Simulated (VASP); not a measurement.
# AcC (P6_3mc) in VASP: single point with PBE

Aim: the single point of AcC with PBE.

All numbers are computed with VASP 6.6.1; they aren't measurements. Logs are shortened: lines on timing, memory, paths and dates and some standing lists are left out, and cuts for length are marked.

## 1. The cell of the first run

It takes space group P6_3mc (No. 186, hexagonal). The conventional cell has a = 4.370 Å, b = 4.370 Å, c = 7.157 Å, α = 90.00°, β = 90.00°, γ = 120.00°. Ac (site symmetry 3m) has 4 C at 2.68 Å within 3.5 Å. C (site symmetry 3m) has 4 Ac at 2.68 Å within 3.5 Å.

## 2. Single point, PBE

Contents of INCAR:

```
PREC = Accurate ; ENCUT = 520
EDIFF = 1E-7 ; ISMEAR = 0
SIGMA = 0.05 ; LREAL = False
LASPH = True ; NELM = 100
ALGO = Fast ; ISIF = 2
LWAVE = False ; LCHARG = False
GGA = PE ; NBANDS = 23
```

Contents of KPOINTS:

```
regular mesh
0
Gamma
  6 6 4
```

Contents of POSCAR:

```
AcC
1.0
    4.3700890145      0.0000000000      0.0000000000
   -2.1850445073      3.7846081033      0.0000000000
    0.0000000000      0.0000000000      7.1571968224
Ac C
2 2
Direct
    0.6666666667      0.3333333333      0.0000000000
    0.3333333333      0.6666666667      0.5000000000
    0.6666666667      0.3333333333      0.6252000000
    0.3333333333      0.6666666667      0.1252000000
```

Potentials or basis: VASP PAW PBE potentials, release 64 (Ac, C).

Started as:

```console
$ cat potpaw_PBE.64/Ac/POTCAR potpaw_PBE.64/C/POTCAR > POTCAR
$ mpirun -np 1 vasp_std > vasp.out
```

OUTCAR:

```text
PREC = Accurate
   ENCUT = 520
   EDIFF = 1E-7
   ISMEAR = 0
   LREAL = False
   LASPH = True
   NELM = 100
   ISIF = 2
   GGA = PE

 ion  position               nearest neighbor table
   1  0.667  0.333  0.000-   4 2.68   4 2.68   4 2.68   3 2.68
   2  0.333  0.667  0.500-   3 2.68   3 2.68   3 2.68   4 2.68
   3  0.667  0.333  0.625-   2 2.68   2 2.68   2 2.68   1 2.68
   4  0.333  0.667  0.125-   1 2.68   1 2.68   1 2.68   2 2.68

  LATTYP: Found a hexagonal cell.
 ALAT       =     4.3700890145
 C/A-ratio  =     1.6377691161

  Lattice vectors:

 A1 = (   4.3700890145,   0.0000000000,   0.0000000000)
 A2 = (  -2.1850445073,   3.7846081033,   0.0000000000)
 A3 = (   0.0000000000,   0.0000000000,   7.1571968224)

Analysis of symmetry for initial positions (statically):
=====================================================================
 Subroutine PRICEL returns:
 Original cell was already a primitive cell.

 Routine SETGRP: Setting up the symmetry group for a
 hexagonal supercell.

 Subroutine GETGRP returns: Found 12 space group operations
 (whereof  6 operations were pure point group operations)
 out of a pool of 24 trial point group operations.

The static configuration has the point symmetry C_3v.
 The point group associated with its full space group is C_6v.

Analysis of symmetry for dynamics (positions and initial velocities):
=====================================================================
 Subroutine PRICEL returns:
 Original cell was already a primitive cell.

 Routine SETGRP: Setting up the symmetry group for a
 hexagonal supercell.

 Subroutine GETGRP returns: Found 12 space group operations
 (whereof  6 operations were pure point group operations)
 out of a pool of 24 trial point group operations.

The dynamic configuration has the point symmetry C_3v.
 The point group associated with its full space group is C_6v.

 Subroutine INISYM returns: Found 12 space group operations
 (whereof  6 operations are pure point group operations),
 and found     1 'primitive' translations

----------------------------------------------------------------------------------------

                                     Primitive cell

  volume of cell :     118.3734

  direct lattice vectors                    reciprocal lattice vectors
     4.370089015  0.000000000  0.000000000     0.228828291  0.132114075  0.000000000
    -2.185044507  3.784608103  0.000000000     0.000000000  0.264228151  0.000000000
     0.000000000  0.000000000  7.157196822     0.000000000  0.000000000  0.139719505

  length of vectors
     4.370089015  4.370089014  7.157196822     0.264228151  0.264228151  0.139719505

  position of ions in fractional coordinates (direct lattice)
     0.666666667  0.333333333  0.000000000
     0.333333333  0.666666667  0.500000000
     0.666666667  0.333333333  0.625200000
     0.333333333  0.666666667  0.125200000

  ion indices of the primitive-cell ions
   primitive index   ion index
                 1           1
                 2           2
                 3           3
                 4           4

----------------------------------------------------------------------------------------

 KPOINTS: regular mesh

Automatic generation of k-mesh.
 Grid dimensions read from file:
 generate k-points for:    6    6    4

 Generating k-lattice:

  Cartesian coordinates                     Fractional coordinates (reciprocal lattice)
     0.038138048  0.022019013  0.000000000     0.166666667  0.000000000  0.000000000
     0.000000000  0.044038025  0.000000000     0.000000000  0.166666667  0.000000000
     0.000000000  0.000000000  0.034929876     0.000000000  0.000000000  0.250000000

  Length of vectors
     0.044038025  0.044038025  0.034929876

  Shift w.r.t. Gamma in fractional coordinates (k-lattice)
     0.000000000  0.000000000  0.000000000

 Subroutine IBZKPT returns following result:
 ===========================================

 Found     21 irreducible k-points:

 Following reciprocal coordinates:
            Coordinates               Weight
  0.000000  0.000000  0.000000      1.000000
  0.166667 -0.000000  0.000000      6.000000
  0.333333  0.000000  0.000000      6.000000
  0.500000  0.000000  0.000000      3.000000
  0.166667  0.166667  0.000000      6.000000
  0.333333  0.166667  0.000000     12.000000
[... 13 lines left out ...]
  0.333333  0.166667  0.500000     12.000000
  0.333333  0.333333  0.500000      2.000000
   k-points           NKPTS =     21   k-points in BZ     NKDIM =     21   number of bands    NBANDS=     23
   number of dos      NEDOS =    301   number of ions     NIONS =      4
   total plane-waves  NPLWV =  69984
   dimension x,y,z NGX =    36 NGY =   36 NGZ =   54
   dimension x,y,z NGXF=    72 NGYF=   72 NGZF=  108
   ions per type =               2   2
   NGX,Y,Z   is equivalent  to a cutoff of  13.70, 13.70, 12.54 a.u.
   NGXF,Y,Z  is equivalent  to a cutoff of  27.39, 27.39, 25.09 a.u.
 SYSTEM =  unknown system
   PREC   = accura    normal or accurate (medium, high low for compatibility)
   ISTART =      0    job   : 0-new  1-cont  2-samecut
   ICHARG =      2    charge: 1-file 2-atom 10-const
   ISPIN  =      1    spin polarized calculation?
   LNONCOLLINEAR =      F non collinear calculations
   LSORBIT =      F    spin-orbit coupling
   LASPH  =      T    aspherical Exc in radial PAW
   ENCUT  =  520.0 eV  38.22 Ry    6.18 a.u.   8.13  8.13 13.31*2*pi/ulx,y,z
   NELM   =    100;   NELMIN=  2; NELMDL= -5     # of ELM steps
   EDIFF  = 0.1E-06   stopping-criterion for ELM
   LREAL  =      F    real-space projection
   EDIFFG = 0.1E-05   stopping-criterion for IOM
   NSW    =      0    number of steps for IOM
   IBRION =     -1    ionic relax: 0-MD 1-quasi-New 2-CG
   NFREE  =      0    steps in history (QN), initial steepest desc. (CG)
   ISIF   =      2    stress and relaxation
   ISYM   =      2    0-nonsym 1-usesym 2-fastsym
   POTIM  = 0.5000    time-step for ionic-motion
   TEBEG  =    0.0;   TEEND  =   0.0 temperature during run
   PSTRESS=    0.0 pullay stress
   NELECT =      30.0000    total number of electrons
   NUPDOWN=      -1.0000    fix difference up-down
   EMIN   =  10.00;   EMAX   =-10.00  energy-range for DOS
   EFERMI =   0.00;   METHOD = LEGACY
   ISMEAR =     0;   SIGMA  =   0.05  broadening in eV -4-tet -1-fermi 0-gaus
   EFERMI_NEDOS =   21; number of points for ismear=-14 and -15
   IALGO  =     68    algorithm
   IMIX   =      4    mixing-type and parameters
     AMIX     =   0.40;   BMIX     =  1.00
     AMIX_MAG =   1.60;   BMIX_MAG =  1.00
  volume/ion in A,a.u.               =      29.59       199.71
  Fermi-wavevector in a.u.,A,eV,Ry     =   1.036010  1.957775 14.603355  1.073316
  Thomas-Fermi vector in A             =   2.170380
   LORBIT       =      0    0 simple, 1 ext, 2 COOP (PROOUT), +10 PAW based schemes
   GGA     = PE    functional components
   LHFCALC =     F    Hartree Fock is set to
   AEXX    =    0.0000 exact exchange contribution
   IVDW    =     0    specifies the selected vdW correction
   LEPSILON=     F    determine dielectric tensor
   LRPA    =     F    only Hartree local field effects (RPA)
 non-spin polarized calculation
 RMM-DIIS sequential band-by-band and
 Gauss-broadening in eV      SIGMA  =   0.05
  energy-cutoff  :      520.00
  volume of cell :      118.37
 maximum number of plane-waves:      3220
 NGX is ok and might be reduce to    36
   NGX = 17   NGY = 17   NGZ = 27

 number of electron      30.0000002 magnetization

 Free energy of the ion-electron system (eV)
  ---------------------------------------------------
  ext. energy  EPLUGINS =         0.00000000
  ---------------------------------------------------
  free energy    TOTEN  =       -23.76022308 eV

  energy without entropy =      -23.74991658  energy(sigma->0) =      -23.75506983

 E-fermi :   3.8764     XC(G=0):  -8.9560

 val. band max:        3.8760555194   @ k =   0.3333   0.3333   0.5000
 cond. band min:       3.9018783411   @ k =   0.5000   0.0000   0.5000
 fundamental gap:      0.0258228217
 Fermi energy:         3.8764471125

 k-point     1 :       0.0000    0.0000    0.0000
  band No.  band energies     occupation
      1     -30.1125      2.00000
      2     -30.0801      2.00000
      3     -10.5667      2.00000
      4      -9.7937      2.00000
      5      -9.7937      2.00000
      6      -9.6849      2.00000
[... 15 lines left out ...]
     22       8.1117      0.00000
     23       8.6486      0.00000

 k-point     2 :       0.1667   -0.0000    0.0000
  band No.  band energies     occupation
      1     -30.1050      2.00000
      2     -30.0764      2.00000
      3     -10.5152      2.00000
      4      -9.9685      2.00000
      5      -9.9018      2.00000
      6      -9.8399      2.00000
[... 15 lines left out ...]
     22       8.6668      0.00000
     23       9.1870      0.00000

 k-point     3 :       0.3333    0.0000    0.0000
  band No.  band energies     occupation
      1     -30.0889      2.00000
      2     -30.0702      2.00000
      3     -10.4868      2.00000
      4     -10.2907      2.00000
      5     -10.1591      2.00000
      6      -9.9266      2.00000
[... 15 lines left out ...]
     22       8.6785      0.00000
     23       9.7941      0.00000

 k-point     4 :       0.5000    0.0000    0.0000
  band No.  band energies     occupation
      1     -30.0793      2.00000
      2     -30.0686      2.00000
      3     -10.5778      2.00000
      4     -10.4474      2.00000
      5     -10.1114      2.00000
      6      -9.9679      2.00000
[... 15 lines left out ...]
     22       8.4587      0.00000
     23       9.4968      0.00000

 k-point     5 :       0.1667    0.1667    0.0000
  band No.  band energies     occupation
      1     -30.0932      2.00000
      2     -30.0716      2.00000
      3     -10.4597      2.00000
      4     -10.1894      2.00000
      5     -10.1149      2.00000
      6      -9.9281      2.00000
[... 15 lines left out ...]
     22       9.0191      0.00000
     23       9.1857      0.00000

 k-point     6 :       0.3333    0.1667    0.0000
  band No.  band energies     occupation
      1     -30.0794      2.00000
      2     -30.0686      2.00000
      3     -10.5032      2.00000
      4     -10.3990      2.00000
      5     -10.1128      2.00000
      6     -10.0397      2.00000
[... 15 lines left out ...]
     22       8.6248      0.00000
     23       9.5391      0.00000

 k-point     7 :       0.3333    0.3333    0.0000
  band No.  band energies     occupation
      1     -30.0712      2.00000
      2     -30.0712      2.00000
      3     -10.4242      2.00000
      4     -10.4242      2.00000
      5     -10.2170      2.00000
      6     -10.0040      2.00000
[... 275 lines left out ...]
     22       8.2338      0.00000
     23       9.3350      0.00000

 k-point    18 :       0.5000    0.0000    0.5000
  band No.  band energies     occupation
      1     -30.0740      2.00000
      2     -30.0740      2.00000
      3     -10.6025      2.00000
      4     -10.6025      2.00000
      5      -9.8841      2.00000
      6      -9.8841      2.00000
[... 15 lines left out ...]
     22       8.7533      0.00000
     23       9.0332      0.00000

 k-point    19 :       0.1667    0.1667    0.5000
  band No.  band energies     occupation
      1     -30.0824      2.00000
      2     -30.0824      2.00000
      3     -10.3795      2.00000
      4     -10.3795      2.00000
      5      -9.9007      2.00000
      6      -9.9007      2.00000
[... 15 lines left out ...]
     22       8.1502      0.00000
     23       9.5600      0.00000

 k-point    20 :       0.3333    0.1667    0.5000
  band No.  band energies     occupation
      1     -30.0740      2.00000
      2     -30.0740      2.00000
      3     -10.5445      2.00000
      4     -10.5445      2.00000
      5      -9.9935      2.00000
      6      -9.9935      2.00000
[... 15 lines left out ...]
     22       8.5788      0.00000
     23       9.2383      0.00000

 k-point    21 :       0.3333    0.3333    0.5000
  band No.  band energies     occupation
      1     -30.0712      2.00000
      2     -30.0712      2.00000
      3     -10.5350      2.00000
      4     -10.5350      2.00000
      5     -10.1128      2.00000
      6     -10.1128      2.00000
[... 15 lines left out ...]
     22       8.6937      0.00000
     23       9.3427      0.00000

------------------------ aborting loop because EDIFF is reached ----------------------------------------

  FORCE on cell =-STRESS in cart. coord.  units (eV):
  Direction    XX          YY          ZZ          XY          YZ          ZX
  --------------------------------------------------------------------------------------
  -------------------------------------------------------------------------------------
  Total       -3.2263232     -3.2263232     -4.3275514      0.0000000     -0.0000000      0.0000000
  in kB      -43.6680992    -43.6680992    -58.5731603      0.0000000     -0.0000000      0.0000000
  external PRESSURE =     -48.6364529 kB  Pullay stress =       0.0000000 kB

 VOLUME and BASIS-vectors are now :
 -----------------------------------------------------------------------------
  energy-cutoff  :      520.00
  volume of cell :      118.37
      direct lattice vectors                 reciprocal lattice vectors
     4.370089015  0.000000000  0.000000000     0.228828291  0.132114075  0.000000000
    -2.185044507  3.784608103  0.000000000     0.000000000  0.264228151  0.000000000
     0.000000000  0.000000000  7.157196822     0.000000000  0.000000000  0.139719505

 POSITION                                       TOTAL-FORCE (eV/Angst)
 -----------------------------------------------------------------------------------
      2.18504      1.26154      0.00000         0.000000     -0.000000      0.063654
     -0.00000      2.52307      3.57860        -0.000000      0.000000      0.063654
      2.18504      1.26154      4.47468        -0.000000     -0.000000     -0.063654
     -0.00000      2.52307      0.89608         0.000000      0.000000     -0.063654
 -----------------------------------------------------------------------------------
    total drift:                                0.000000     -0.000000      0.000204

  FREE ENERGIE OF THE ION-ELECTRON SYSTEM (eV)
  ---------------------------------------------------
  free  energy   TOTEN  =       -23.7602230848 eV

  energy  without entropy=      -23.7499165763  energy(sigma->0) =      -23.75506983
```

It took 2 min on 1 thread of Intel Xeon 6975P-C (Granite Rapids), shared host; peak memory 0.29 GiB.

What came out:

```
Free energy            : -23.7602 eV
Pressure               : -4.9 GPa
Largest force          : 0.064 eV/Å
Band gap on the k mesh : zero (bands 15 and 16 overlap by 1.32 eV)
```

Forces in eV/Å, atoms in the order of the input:
```
Ac   0.000  0.000  0.064
Ac   0.000  0.000  0.064
C    0.000  0.000 -0.064
C    0.000  0.000 -0.064
```

Levels at points of the mesh, in eV from the Fermi level:
```tsv
k point	band 13	band 14	band 15	band 16	band 17	band 18	band 19	band 20
(0.00, 0.00, 0.00)	-1.02	-0.57	-0.57	-0.53	0.95	3.28	3.30	3.30
(0.50, 0.00, 0.00)	-0.61	-0.26	0.45	0.56	2.24	2.56	3.24	3.30
(0.00, 0.00, 0.50)	-0.87	-0.87	-0.87	-0.87	2.34	2.34	4.24	4.24
(0.50, 0.00, 0.50)	-0.06	-0.06	0.03	0.03	2.79	2.79	3.90	3.90
```

Caveat: the cell stands under tension; spin-orbit coupling is left out, which moves the levels of the heavy elements.

The gap in the log of VASP goes by the Fermi energy; the results here count the filled bands.